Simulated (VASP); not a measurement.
Input of a VASP 6.6.1 run:

INCAR

```
PREC = Accurate ; ENCUT = 520
EDIFF = 1E-7 ; ISMEAR = 0
SIGMA = 0.02 ; LREAL = Auto
LASPH = T ; NELM = 150
ALGO = Normal ; ISIF = 2
LWAVE = F ; LCHARG = F
ISPIN = 2 ; MAGMOM = 0 0 0 0 0 0 0 0 0 0 0 0 0 0 0 0 0 0 0 0 0 0 0 0 0 0 0 0 0 0 0 0 0 0 0 0 0 0 0 0 0 0 0 0 0 0.3 0 0 0 0 0 0 0
LORBIT = 11 ; GGA = PS
NBANDS = 116 ; LUSENCCL = F
```

File KPOINTS:

```
regular mesh
0
Gamma
  2 2 1
```

The input POSCAR:

```
H17C36
1.0
    7.5731140000      0.0000000000      0.0000000000
    3.7865570000      6.5585090000      0.0000000000
    0.0000000000      0.0000000000     17.7764260000
H C
17 36
Direct
    0.1111111721      0.1111110772      0.0562542774
    0.4444444614      0.1111110772      0.0562542774
    0.7777777507      0.1111110772      0.0562542774
    0.1111110586      0.4444444614      0.0562542774
    0.4444443479      0.4444444614      0.0562542774
    0.7777777693      0.4444444614      0.0562542774
    0.1111110772      0.7777778455      0.0562542774
    0.4444443665      0.7777778455      0.0562542774
    0.7777777879      0.7777778455      0.0562542774
    0.6668847874      0.0011048243      0.3240038239
   -0.0007887122      0.0012655315      0.3239790158
    0.3343408198      0.3335797816      0.3239902104
    0.6668413158      0.3332887094      0.3236903751
    0.0000915652      0.6664752614      0.3237561926
    0.3342081947      0.6656319295      0.3239890291
    0.6671587183      0.6652056130      0.3240295321
    0.9986644975      0.3338055951      0.3240048365
    0.1111111721      0.1111110772      0.1181339826
    0.4444444614      0.1111110772      0.1181339826
    0.7777777507      0.1111110772      0.1181339826
    0.1111110586      0.4444444614      0.1181339826
    0.4444443479      0.4444444614      0.1181339826
    0.7777777693      0.4444444614      0.1181339826
    0.1111110772      0.7777778455      0.1181339826
    0.4444443665      0.7777778455      0.1181339826
    0.7777777879      0.7777778455      0.1181339826
   -0.1111110772      0.2222221545      0.1471210242
    0.2222222121      0.2222221545      0.1471210242
    0.5555556335      0.2222221545      0.1471210242
   -0.1111110586      0.5555555386      0.1471210242
    0.2222222307      0.5555555386      0.1471210242
    0.5555556521      0.5555555386      0.1471210242
   -0.1111111721      0.8888889228      0.1471210242
    0.2222222493      0.8888889228      0.1471210242
    0.5555555386      0.8888889228      0.1471210242
   -0.1110886167      0.2222564610      0.2339642401
    0.2225488299      0.2216682176      0.2349089181
    0.5555894803      0.2222431958      0.2339720031
   -0.1111032544      0.5555602653      0.2339758284
    0.2222852466      0.5555570634      0.2339794287
    0.5555965280      0.5555485248      0.2339849979
   -0.1111173397      0.8889770526      0.2340185254
    0.2225344542      0.8891848742      0.2348689213
    0.5550245560      0.8891770980      0.2349204503
   -0.0004079624      0.0005106344      0.2614632998
    0.3333573516      0.0000015247      0.2555733644
    0.6666877973      0.0005081948      0.2614859140
   -0.0004434320      0.3334000152      0.2614718504
    0.3338320601      0.3333637264      0.2614681376
    0.6666977572      0.3333413128      0.2610977032
    0.0000492510      0.6666634139      0.2611703837
    0.3338058207      0.6662335906      0.2614689814
    0.6667523924      0.6661658923      0.2614938458
```

Potentials or basis: VASP PAW PBE potentials, release 64 (H, C).

Command:

```console
$ cat potpaw_PBE.64/H/POTCAR potpaw_PBE.64/C/POTCAR > POTCAR
$ mpirun -np 1 vasp_std > vasp.out
```

Task: What does it give for the largest force?

Result: 1.422 eV/Å.

Task: What does it give for the site moments?

Result: H +0.00, -0.00 (each value once); C -0.00, +0.00, +0.01, +0.03, -0.01, +0.39 (each value once) μB.

Forces in eV/Å, atoms in the order of the input:
```
H    0.008 -0.005 -0.323
H   -0.007 -0.005 -0.323
H    0.001 -0.001 -0.340
H    0.000 -0.003 -0.347
H    0.000  0.000 -0.339
H    0.001  0.000 -0.339
H    0.002  0.001 -0.347
H    0.001  0.009 -0.323
H   -0.002  0.001 -0.347
H    0.006 -0.001  0.040
H   -0.021 -0.007  0.042
H    0.004  0.006  0.038
H   -0.004  0.000  0.039
H    0.002  0.003  0.042
H   -0.002 -0.009  0.039
H    0.002  0.000  0.031
H   -0.002  0.000  0.033
C    0.009  0.004  1.411
C   -0.001  0.004  1.422
C   -0.007 -0.002  1.313
C    0.004  0.040  1.350
C   -0.009  0.000  1.321
C    0.005 -0.004  1.322
C   -0.038 -0.030  1.341
C   -0.005  0.004  1.422
C    0.044 -0.018  1.353
C   -0.001  0.007 -0.992
C   -0.002  0.110 -1.229
C    0.010  0.001 -0.988
C   -0.020 -0.005 -0.983
C    0.019 -0.005 -0.984
C    0.008 -0.002 -0.983
C    0.002  0.020 -0.974
C   -0.093 -0.057 -1.240
C    0.099 -0.064 -1.224
C   -0.004  0.015  0.006
C   -0.009 -0.003 -0.003
C    0.005  0.003  0.004
C   -0.009 -0.001  0.005
C    0.006 -0.004  0.005
C    0.007  0.001  0.006
C   -0.006 -0.006  0.000
C    0.012 -0.004  0.004
C   -0.001 -0.003  0.004
C    0.005  0.000  0.006
C   -0.005  0.001  0.025
C   -0.001 -0.006  0.001
C   -0.001 -0.005  0.003
C   -0.011 -0.003  0.003
C    0.005 -0.004  0.000
C   -0.003  0.004 -0.002
C   -0.006  0.009 -0.001
C    0.002  0.009  0.001
```

Caveat: the k points lie up to 0.48 Å⁻¹ apart; there is no dipole correction, which matters where the two faces differ; the PAW data sets were made with another functional, which shifts forces and pressure a little.

Time and hardware: the PBEsol single point behind this (53 atoms in its input) took 6.9 min of wall time on one NVIDIA H100 GPU, with one MPI rank of AMD EPYC 7R13 (Zen 3). The host and GPU were shared with other jobs.
